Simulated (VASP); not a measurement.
Here is a VASP 6.6.1 calculation.

Contents of POSCAR:

```
Rh
1.0
    0.0000000000      1.9001492147      1.9001492147
    1.9001492147      0.0000000000      1.9001492147
    1.9001492147      1.9001492147      0.0000000000
Rh
1
Direct
    0.0000000000      0.0000000000      0.0000000000
```

File INCAR.step1:

```
SYSTEM = Rh
PREC = Accurate ; ENCUT = 550
ISMEAR = -1 ; SIGMA = 0.1
LREAL = .False. ; LASPH = .True.
NELM = 200 ; ISPIN = 2
MAGMOM = 1 ; LMAXMIX = 4
NBANDS = 18 ; GGA = PE
ALGO = Normal ; EDIFF = 1E-5
LWAVE = .True. ; LCHARG = .False.
GGA_COMPAT = .False.
```

File INCAR.step2:

```
SYSTEM = Rh
PREC = Accurate ; ENCUT = 550
EDIFF = 1E-6 ; ISMEAR = -1
SIGMA = 0.1 ; LREAL = .False.
LASPH = .True. ; NELM = 200
ALGO = Normal ; ISIF = 2
LWAVE = .False. ; LCHARG = .False.
ISPIN = 2 ; MAGMOM = 1
LORBIT = 11 ; LMAXMIX = 4
METAGGA = R2SCAN ; LMIXTAU = .True.
NBANDS = 18 ; ISTART = 1
GGA_COMPAT = .False.
```

KPOINTS

```
regular mesh
0
Gamma
  7 7 7
  0 0 0
```

Potentials or basis: VASP PAW PBE potentials, release 64 (Rh_pv).

Command:

```sh
$ cat potpaw_PBE.64/Rh_pv/POTCAR > POTCAR
$ cp INCAR.step1 INCAR
$ mpirun -np 1 vasp_std > vasp.out
$ cp INCAR.step2 INCAR
$ mpirun -np 1 vasp_std > vasp.out
```

(1) Estimate the pressure.

(2) What does it give for the net moment?

Answers

(1) 0.3 GPa.

(2) 0.00 μB per cell.

Caveat: the k points lie up to 0.41 Å⁻¹ apart; an empty level that is flat over the whole mesh can mark a ghost state of the potentials, or a narrow d or f band; the PAW data sets were made with another functional, which shifts forces and pressure a little.

Run time: the r2SCAN single point behind this needed 35 s (wall time) on one MPI rank of Intel Xeon 8481C. The machine was shared with other jobs, which can slow a run.
